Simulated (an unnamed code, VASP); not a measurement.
Hg2SO in VASP and in the unnamed code

```xyz
8
Lattice="4.0708 0.0000 0.0000 0.0000 4.0708 0.0000 0.0000 0.0000 9.9136" Properties=species:S:1:pos:R:3 pbc="T T T"
O     2.0354    0.0000    0.9362
O     0.0000    2.0354    8.9774
Hg    2.0354    2.0354    0.0000
Hg    0.0000    0.0000    7.9467
Hg    2.0354    2.0354    4.9568
Hg    0.0000    0.0000    1.9669
S     2.0354    0.0000    6.4567
S     0.0000    2.0354    3.4569
```

Alike in both runs: task single point; functional r2SCAN; k mesh 6 × 6 × 2; occupations fermi-dirac, width 0.02 eV; no spin polarisation.

```csv
,VASP,unnamed code
version,VASP 6.6.1,unnamed code
potentials or method,"VASP PAW PBE potentials, release 64 (O, Hg, S)","plane waves, PAW"
plane-wave cutoff (eV),660,500
valence electrons in the cell,72,104
```

The unnamed code gave:

- pressure (GPa): 2.5
- rms of the force components (eV/Å): 0.003

Question: Estimate VASP's values.

Answer: Pressure (GPa): 3.3; rms of the force components (eV/Å): 0.016.

VASP's potentials were made for PBE, not for r2SCAN. With one functional, cell and mesh, what is left measures potentials, basis and numerics. VASP's potentials hold 72 valence electrons a cell and the unnamed code's 104, so a difference there can come from the potentials and not from the codes.

Spin-orbit coupling is off throughout.

Cost of the runs:

|  | VASP | unnamed code |
| --- | --- | --- |
| wall time | not given | 15 s |
| run on | 1 core | 2 threads |
| processor | Intel Xeon 6975P-C | Arm Neoverse V1 |
| launch command | `mpirun -np 1 vasp_std > vasp.out` | `dft run input.yaml --threads 2 --pin off --max-ram 3686MiB --backend cpu --events-out ev --progress --plain --runs-dir out` |

Each time is that of a single run on a shared host, so it is rough. A time includes anything else that the run computed. The unnamed code was a development build. These times show the scale of the cost.
